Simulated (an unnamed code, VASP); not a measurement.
Ta2AlF3 in VASP and in the unnamed code

```
Ta Al F
1.0
     4.50027    0.00000    0.00000
    -2.25014    3.89735    0.00000
     0.00000    0.00000    4.86840
Ta Al F
2 1 3
Cartesian
  0.0000 2.5982 2.4342
  2.2501 1.2991 2.4342
  0.0000 0.0000 2.4342
  1.5647 0.0000 2.4342
  -0.7823 1.3550 2.4342
  1.4678 2.5423 2.4342
```

Alike in both runs: task relaxation of cell and atoms; functional PBE; k mesh 6 × 6 × 4; occupations gaussian, width 0.1 eV; no spin polarisation.

```csv
,VASP,unnamed code
version,VASP 6.6.1,unnamed code
potentials or method,"VASP PAW PBE potentials, release 64 (Ta_pv, Al, F)","scalar-relativistic, plane waves, PAW"
plane-wave cutoff (eV),800,420
valence electrons in the cell,46,50
```

The unnamed code gave:

| Property | Result |
| --- | --- |
| gap on the k mesh at the Fermi level, each at its own relaxed structure (eV) | none |
| relaxed volume (Å³/atom) | 15.99 |
| relaxed length of the cell vector where the two differ most in proportion (Å) | 6.370 |

Question: Estimate VASP's values.

Answer: gap on the k mesh at the Fermi level, each at its own relaxed structure (eV): none; relaxed volume (Å³/atom): 15.78; relaxed length of the cell vector where the two differ most in proportion (Å): 6.328.

A gap of «none» marks a metal or a gap that the smearing closes. VASP's potentials hold 46 valence electrons a cell and the unnamed code's 50, so a difference there can come from the potentials and not from the codes.

Neither program's run includes spin-orbit coupling.

Run times:

|  | VASP | unnamed code |
| --- | --- | --- |
| wall time | not given | 144 s |
| run on | 4 cores (one MPI rank each) | 1 thread |
| processor | AMD EPYC 9R45 (Zen 5) | Intel Xeon at 2.7 GHz |
| launch command | `mpirun -np 4 vasp_std > vasp.out` | `dft run input.yaml --threads 1 --pin off --max-ram 2560MiB --backend cpu --events-out ev --progress --plain --runs-dir out` |

Each time is that of a single run on a shared host, so it is rough. The unnamed code's time covers its whole relaxation, of 27 steps. The unnamed code was a development build.
